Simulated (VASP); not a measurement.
# Zr (I4/mmm) in VASP: further runs, part 3 of 3

VASP 6.6.1.

### 4 Single point, r2SCAN (strain +0.0450 x Voigt [0, 0, 1, 0, 0, 0])

Contents of POSCAR:

```
Zr
1.0
    0.0000000000      2.2550000000      2.3564750000
    2.2550000000      0.0000000000      2.3564750000
    2.2550000000      2.2550000000      0.0000000000
Zr
1
Direct
    0.0000000000      0.0000000000      0.0000000000
```

Contents of INCAR.step1:

```
SYSTEM = Zr
  PREC = Accurate
  ENCUT = 520
  ISMEAR = 0
  SIGMA = 0.15
  LREAL = .FALSE.
  LASPH = .TRUE.
  NELM = 100
  NBANDS = 12
  GGA = PE
  ALGO = Normal
  EDIFF = 1E-4
  LWAVE = .TRUE.
  LCHARG = .FALSE.
```

Contents of INCAR.step2:

```
SYSTEM = Zr
  PREC = Accurate
  ENCUT = 520
  EDIFF = 1E-7
  ISMEAR = 0
  SIGMA = 0.15
  LREAL = .FALSE.
  LASPH = .TRUE.
  NELM = 100
  ALGO = Normal
  ISIF = 2
  LWAVE = .FALSE.
  LCHARG = .FALSE.
  METAGGA = R2SCAN
  LMIXTAU = .TRUE.
  NBANDS = 12
  ISTART = 1
```

Contents of KPOINTS:

```
regular mesh
0
G
  18 18 18
  0 0 0
```

Potentials or basis: VASP PAW PBE potentials, release 64 (Zr_sv).

Run with:

```sh
$ cat potpaw_PBE.64/Zr_sv/POTCAR > POTCAR
$ cp INCAR.step1 INCAR
$ mpirun -np 1 vasp_std > vasp.out
$ cp INCAR.step2 INCAR
$ mpirun -np 1 vasp_std > vasp.out
```

OUTCAR:

```text
SYSTEM = Zr
   PREC = Accurate
   ENCUT = 520
   EDIFF = 1E-7
   ISMEAR = 0
   LREAL = .FALSE.
   LASPH = .TRUE.
   NELM = 100
   ISIF = 2
   METAGGA = R2SCAN
   ISTART = 1

 ion  position               nearest neighbor table
   1  0.000  0.000  0.000-

  LATTYP: Found a body centered tetragonal cell.
 ALAT       =     3.1890515832
 C/A-ratio  =     1.4778531727

  Lattice vectors:

 A1 = (  -2.2550000000,   0.0000000000,   2.3564750000)
 A2 = (   2.2550000000,   0.0000000000,   2.3564750000)
 A3 = (   0.0000000000,   2.2550000000,  -2.3564750000)

Analysis of symmetry for initial positions (statically):
=====================================================================
 Subroutine PRICEL returns:
 Original cell was already a primitive cell.

 Routine SETGRP: Setting up the symmetry group for a
 body centered tetragonal supercell.

 Subroutine GETGRP returns: Found 16 space group operations
 (whereof 16 operations were pure point group operations)
 out of a pool of 16 trial point group operations.

The static configuration has the point symmetry D_4h.

Analysis of symmetry for dynamics (positions and initial velocities):
=====================================================================
 Subroutine PRICEL returns:
 Original cell was already a primitive cell.

 Routine SETGRP: Setting up the symmetry group for a
 body centered tetragonal supercell.

 Subroutine GETGRP returns: Found 16 space group operations
 (whereof 16 operations were pure point group operations)
 out of a pool of 16 trial point group operations.

The dynamic configuration has the point symmetry D_4h.

 Subroutine INISYM returns: Found 16 space group operations
 (whereof 16 operations are pure point group operations),
 and found     1 'primitive' translations

----------------------------------------------------------------------------------------

                                     Primitive cell

  volume of cell :      23.9655

  direct lattice vectors                    reciprocal lattice vectors
     0.000000000  2.255000000  2.356475000    -0.221729490  0.221729490  0.212181330
     2.255000000  0.000000000  2.356475000     0.221729490 -0.221729490  0.212181330
     2.255000000  2.255000000  0.000000000     0.221729490  0.221729490 -0.212181330

  length of vectors
     3.261594614  3.261594614  3.189051583     0.378614382  0.378614382  0.378614382

  position of ions in fractional coordinates (direct lattice)
     0.000000000  0.000000000  0.000000000

  ion indices of the primitive-cell ions
   primitive index   ion index
                 1           1

----------------------------------------------------------------------------------------

 KPOINTS: regular mesh

Automatic generation of k-mesh.
 Grid dimensions read from file:
 generate k-points for:   18   18   18

 Generating k-lattice:

  Cartesian coordinates                     Fractional coordinates (reciprocal lattice)
    -0.012318305  0.012318305  0.011787852     0.055555556  0.000000000  0.000000000
     0.012318305 -0.012318305  0.011787852     0.000000000  0.055555556  0.000000000
     0.012318305  0.012318305 -0.011787852     0.000000000  0.000000000  0.055555556

  Length of vectors
     0.021034132  0.021034132  0.021034132

  Shift w.r.t. Gamma in fractional coordinates (k-lattice)
     0.000000000  0.000000000  0.000000000

 Subroutine IBZKPT returns following result:
 ===========================================

 Found    480 irreducible k-points:

 Following reciprocal coordinates:
            Coordinates               Weight
  0.000000  0.000000  0.000000      1.000000
  0.055556 -0.000000  0.000000      8.000000
  0.111111 -0.000000  0.000000      8.000000
  0.166667  0.000000  0.000000      8.000000
  0.222222  0.000000  0.000000      8.000000
  0.277778  0.000000  0.000000      8.000000
[... 16 lines left out ...]
 -0.277778  0.055556  0.000000      8.000000
 -0.222222  0.055556  0.000000      8.000000
 [... further k-points ...]
   k-points           NKPTS =    480   k-points in BZ     NKDIM =    480   number of bands    NBANDS=     12
   number of dos      NEDOS =    301   number of ions     NIONS =      1
   total plane-waves  NPLWV =  13824
   dimension x,y,z NGX =    24 NGY =   24 NGZ =   24
   dimension x,y,z NGXF=    48 NGYF=   48 NGZF=   48
   ions per type =               1
   NGX,Y,Z   is equivalent  to a cutoff of  12.23, 12.23, 12.51 a.u.
   NGXF,Y,Z  is equivalent  to a cutoff of  24.47, 24.47, 25.02 a.u.
 SYSTEM =  Zr
   PREC   = accura    normal or accurate (medium, high low for compatibility)
   ISTART =      1    job   : 0-new  1-cont  2-samecut
   ICHARG =      0    charge: 1-file 2-atom 10-const
   ISPIN  =      1    spin polarized calculation?
   LNONCOLLINEAR =      F non collinear calculations
   LSORBIT =      F    spin-orbit coupling
   LASPH  =      T    aspherical Exc in radial PAW
   ENCUT  =  520.0 eV  38.22 Ry    6.18 a.u.   6.06  6.06  5.93*2*pi/ulx,y,z
   NELM   =    100;   NELMIN=  2; NELMDL=  0     # of ELM steps
   EDIFF  = 0.1E-06   stopping-criterion for ELM
   LREAL  =      F    real-space projection
   EDIFFG = 0.1E-05   stopping-criterion for IOM
   NSW    =      0    number of steps for IOM
   IBRION =     -1    ionic relax: 0-MD 1-quasi-New 2-CG
   NFREE  =      0    steps in history (QN), initial steepest desc. (CG)
   ISIF   =      2    stress and relaxation
   ISYM   =      2    0-nonsym 1-usesym 2-fastsym
   POTIM  = 0.5000    time-step for ionic-motion
   TEBEG  =    0.0;   TEEND  =   0.0 temperature during run
   PSTRESS=    0.0 pullay stress
   NELECT =      12.0000    total number of electrons
   NUPDOWN=      -1.0000    fix difference up-down
   EMIN   =  10.00;   EMAX   =-10.00  energy-range for DOS
   EFERMI =   0.00;   METHOD = LEGACY
   ISMEAR =     0;   SIGMA  =   0.15  broadening in eV -4-tet -1-fermi 0-gaus
   EFERMI_NEDOS =   21; number of points for ismear=-14 and -15
   IALGO  =     38    algorithm
   IMIX   =      4    mixing-type and parameters
     AMIX     =   0.40;   BMIX     =  1.00
     AMIX_MAG =   1.60;   BMIX_MAG =  1.00
  volume/ion in A,a.u.               =      23.97       161.73
  Fermi-wavevector in a.u.,A,eV,Ry     =   1.299990  2.456624 22.993484  1.689973
  Thomas-Fermi vector in A             =   2.431218
   LORBIT       =      0    0 simple, 1 ext, 2 COOP (PROOUT), +10 PAW based schemes
   METAGGA = R2SCAN    functional components
   LHFCALC =     F    Hartree Fock is set to
   AEXX    =    0.0000 exact exchange contribution
   IVDW    =     0    specifies the selected vdW correction
   LEPSILON=     F    determine dielectric tensor
   LRPA    =     F    only Hartree local field effects (RPA)
 non-spin polarized calculation
 Gauss-broadening in eV      SIGMA  =   0.15
  energy-cutoff  :      520.00
  volume of cell :       23.97
 maximum number of plane-waves:       661
   NGX = 13   NGY = 13   NGZ = 11

 number of electron      12.0000000 magnetization

 Free energy of the ion-electron system (eV)
  ---------------------------------------------------
  ext. energy  EPLUGINS =         0.00000000
  ---------------------------------------------------
  free energy    TOTEN  =       -22.69437766 eV

  energy without entropy =      -22.67765811  energy(sigma->0) =      -22.68601788

 E-fermi :   8.5720     XC(G=0): -11.8226

 val. band max:        8.5708003760   @ k =  -0.2778   0.1111   0.3889
 cond. band min:       8.5752359333   @ k =  -0.3889   0.3333   0.1111
 fundamental gap:      0.0044355574
 Fermi energy:         8.5720029053

 k-point     1 :       0.0000    0.0000    0.0000
  band No.  band energies     occupation
      1     -41.8729      2.00000
      2     -18.7132      2.00000
      3     -18.7077      2.00000
      4     -18.7077      2.00000
      5       2.7417      2.00000
      6       9.4113      0.00000
      7       9.8654      0.00000
      8       9.8654      0.00000
      9      11.8818      0.00000
     10      12.5170      0.00000
     11      19.4244      0.00000
     12      23.1024      0.00000
[... 331 lines left out ...]
 k-point    24 :      -0.2222    0.0556    0.0000
  band No.  band energies     occupation
      1     -41.8057      2.00000
      2     -19.1761      2.00000
      3     -18.8057      2.00000
      4     -18.7413      2.00000
      5       4.4493      2.00000
      6       8.5685      1.02634
      7       9.8065      0.00000
      8      10.3611      0.00000
      9      11.8776      0.00000
     10      12.4316      0.00000
     11      20.0823      0.00000
     12      22.4872      0.00000

 [... further k-points ...]
[... 5 lines left out ...]
  --------------------------------------------------------------------------------------
  -------------------------------------------------------------------------------------
  Total       -0.2715708     -0.2715708     -0.5059582      0.0000000      0.0000000     -0.0000000
  in kB      -18.1554827    -18.1554827    -33.8251164      0.0000000      0.0000000     -0.0000000
  external PRESSURE =     -23.3786940 kB  Pullay stress =       0.0000000 kB

 VOLUME and BASIS-vectors are now :
 -----------------------------------------------------------------------------
  energy-cutoff  :      520.00
  volume of cell :       23.97
      direct lattice vectors                 reciprocal lattice vectors
     0.000000000  2.255000000  2.356475000    -0.221729490  0.221729490  0.212181330
     2.255000000  0.000000000  2.356475000     0.221729490 -0.221729490  0.212181330
     2.255000000  2.255000000  0.000000000     0.221729490  0.221729490 -0.212181330

 POSITION                                       TOTAL-FORCE (eV/Angst)
 -----------------------------------------------------------------------------------
      0.00000      0.00000      0.00000        -0.000000      0.000000      0.000000
 -----------------------------------------------------------------------------------
    total drift:                                0.000000      0.000000      0.000000

  FREE ENERGIE OF THE ION-ELECTRON SYSTEM (eV)
  ---------------------------------------------------
  free  energy   TOTEN  =       -22.6943776571 eV

  energy  without entropy=      -22.6776581091  energy(sigma->0) =      -22.68601788
```

It took 2.1 min on 1 thread of Intel Xeon 6975P-C (Granite Rapids), shared host; peak memory 0.25 GiB.

Results:

```yaml
Free_energy: -22.6944 eV
Pressure: -2.3 GPa
Band_gap_on_the_k_mesh: zero (bands 6 and 7 overlap by 1.53 eV)
```

Levels at points of the mesh, in eV from the Fermi level:
```csv
k point,band 4,band 5,band 6,band 7,band 8,band 9
"(0.00, 0.00, 0.00)",-27.28,-5.83,0.84,1.29,1.29,3.31
"(0.50, 0.00, 0.00)",-27.37,-2.99,0.74,0.88,1.24,5.21
"(0.50, 0.50, 0.00)",-27.56,-2.96,-2.08,2.39,5.43,5.78
"(0.50, 0.00, 0.50)",-27.59,-2.96,-2.19,3.11,5.35,5.55
```

Caveat: the cell differs from its parent crystal (strain +0.0450 x Voigt [0, 0, 1, 0, 0, 0]); the PAW data sets were made with another functional, which shifts forces and pressure a little.

### 5 Single point, r2SCAN (strain +0.0600 x Voigt [0, 0, 1, 0, 0, 0])

Contents of POSCAR:

```
Zr
1.0
    0.0000000000      2.2550000000      2.3903000000
    2.2550000000      0.0000000000      2.3903000000
    2.2550000000      2.2550000000      0.0000000000
Zr
1
Direct
    0.0000000000      0.0000000000      0.0000000000
```

Contents of INCAR.step1:

```
SYSTEM = Zr
PREC = Accurate
ENCUT = 520
ISMEAR = 0
SIGMA = 0.15
LREAL = .False.
LASPH = .True.
NELM = 60
NBANDS = 12
GGA = PE
ALGO = Normal
EDIFF = 1E-4
LWAVE = .True.
LCHARG = .False.
```

Contents of INCAR.step2:

```
SYSTEM = Zr
PREC = Accurate
ENCUT = 520
EDIFF = 1E-6
ISMEAR = 0
SIGMA = 0.15
LREAL = .False.
LASPH = .True.
NELM = 60
ALGO = Normal
ISIF = 2
LWAVE = .False.
LCHARG = .False.
METAGGA = R2SCAN
LMIXTAU = .True.
NBANDS = 12
ISTART = 1
```

Contents of KPOINTS:

```
Automatic mesh
0
Gamma
  18 18 18
  0 0 0
```

Run with:

```sh
$ cat potpaw_PBE.64/Zr_sv/POTCAR > POTCAR
$ cp INCAR.step1 INCAR
$ mpirun -np 1 vasp_std > vasp.out
$ cp INCAR.step2 INCAR
$ mpirun -np 1 vasp_std > vasp.out
```

Wall time 100 s (1 thread of Intel Xeon 6975P-C (Granite Rapids), shared host); peak memory 0.24 GiB.

The run converged. Its results:

```yaml
Free_energy: -22.6856 eV
Pressure: -3.5 GPa
Band_gap_on_the_k_mesh: zero (bands 6 and 7 overlap by 1.43 eV)
```

Stress tensor (GPa, compression positive):
```
-2.81  0.00  0.00
 0.00 -2.81  0.00
 0.00  0.00 -4.85
```

Levels at points of the mesh, in eV from the Fermi level:
| k point | band 2 | band 3 | band 4 | band 5 | band 6 | band 7 | band 8 | band 9 | band 10 | band 11 |
| --- | --- | --- | --- | --- | --- | --- | --- | --- | --- | --- |
| (0.00, 0.00, 0.00) | -27.33 | -27.32 | -27.32 | -5.80 | 0.75 | 1.35 | 1.35 | 3.15 | 3.99 | 10.85 |
| (0.50, 0.00, 0.00) | -28.21 | -27.47 | -27.40 | -2.95 | 0.68 | 0.84 | 1.32 | 5.09 | 5.40 | 9.62 |
| (0.50, 0.50, 0.00) | -28.14 | -27.58 | -27.58 | -2.91 | -2.00 | 2.18 | 5.36 | 5.68 | 5.68 | 10.49 |
| (0.50, 0.00, 0.50) | -28.16 | -27.72 | -27.61 | -2.90 | -2.13 | 3.11 | 5.24 | 5.38 | 5.99 | 9.44 |

Caveat: the cell differs from its parent crystal (strain +0.0600 x Voigt [0, 0, 1, 0, 0, 0]); the cell stands under tension; the PAW data sets were made with another functional, which shifts forces and pressure a little.

### 6 The runs side by side

| cell | gap on the mesh (eV) | pressure (GPa) |
| --- | --- | --- |
| a = 3.142, b = 3.142, c = 3.189 Å, angles 59.5, 59.5, 61.0°, 1 atom | none | 4.6 |
| a = 3.213, b = 3.213, c = 3.189 Å, angles 60.2, 60.2, 59.5°, 1 atom | none | 0.2 |
| a = 3.262, b = 3.262, c = 3.189 Å, angles 60.7, 60.7, 58.5°, 1 atom | none | -2.3 |
| a = 3.286, b = 3.286, c = 3.189 Å, angles 61.0, 61.0, 58.1°, 1 atom | none | -3.5 |

Alike in all rows: task single point; level r2SCAN; potentials or basis VASP PAW PBE potentials, release 64 (Zr_sv); no spin polarisation; k mesh 18 × 18 × 18; cutoff (eV) 520; smearing gaussian 0.15 eV.

Caveats: the PAW data sets were made with another functional, which shifts forces and pressure a little; the cell stands under pressure (at least some runs); the cell stands under tension (at least some runs).

Absolute energies hang on the potentials; compare differences alone.
